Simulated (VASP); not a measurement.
## P: electric field gradients with PBE

P:

```
P
1.0
     0.00000    2.74015    2.74015
     2.74015    0.00000    2.74015
     2.74015    2.74015    0.00000
P
2
Direct
  0.00000 0.00000 0.00000
  0.25000 0.25000 0.25000
```

This isn't the form of P at room conditions, which is orthorhombic.

```json
{"Program": "VASP 6.6.1", "Task": "electric field gradients", "Functional": "PBE", "Potentials or basis": "VASP PAW PBE potentials, release 64 (P)", "Cutoff": "520 eV", "k mesh": "11 × 11 × 11", "Occupations": "fermi-dirac, width 0.08 eV", "Spin": "no spin polarisation", "Dipole correction": "no", "Further INCAR settings": "ALGO = Normal; EDIFF = 1e-08; NBANDS = 12"}
```

```json
{"Pressure": "-0.1 GPa", "Band gap on the k mesh": "zero (bands 5 and 6 overlap by 1.73 eV)", "Largest electric field gradient by atom": "under 0.05 V/Å² on every atom"}
```

Levels at points of the mesh, in eV from the Fermi level:
```tsv
k point	band 2	band 3	band 4	band 5	band 6	band 7	band 8	band 9
(0.00, 0.00, 0.00)	-3.40	-3.00	-3.00	-3.00	0.13	0.13	0.13	6.05
```

It took 26 s on 1 thread of AMD EPYC 7R13 Processor (Zen 3), with other jobs on the host, peak memory 0.14 GiB.
